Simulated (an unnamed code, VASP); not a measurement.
# Ca: VASP beside the unnamed code

```
Ca
1.0
    -2.21210    2.21210    2.21210
     2.21210   -2.21210    2.21210
     2.21210    2.21210   -2.21210
Ca
1
Direct
  0.00000 0.00000 0.00000
```

Change from the starting cell: volume scaled by 1.03, PAW files.

Alike in both runs: task electric field gradients; functional PBE; k mesh 13 × 13 × 13; occupations fermi-dirac, width 0.08 eV; no spin polarisation.

```csv
,VASP,unnamed code
version,VASP 6.6.1,unnamed code
potentials or method,"VASP PAW PBE potentials, release 64 (Ca_sv)","PAW with the unnamed code's default frozen-core files, scalar-relativistic"
plane-wave cutoff (eV),520,420
valence electrons in the cell,10,10
```

|  | VASP | unnamed code | unnamed code less VASP |
| --- | --- | --- | --- |
| pressure (GPa) | -0.4 | -0.4 | -0.01 |
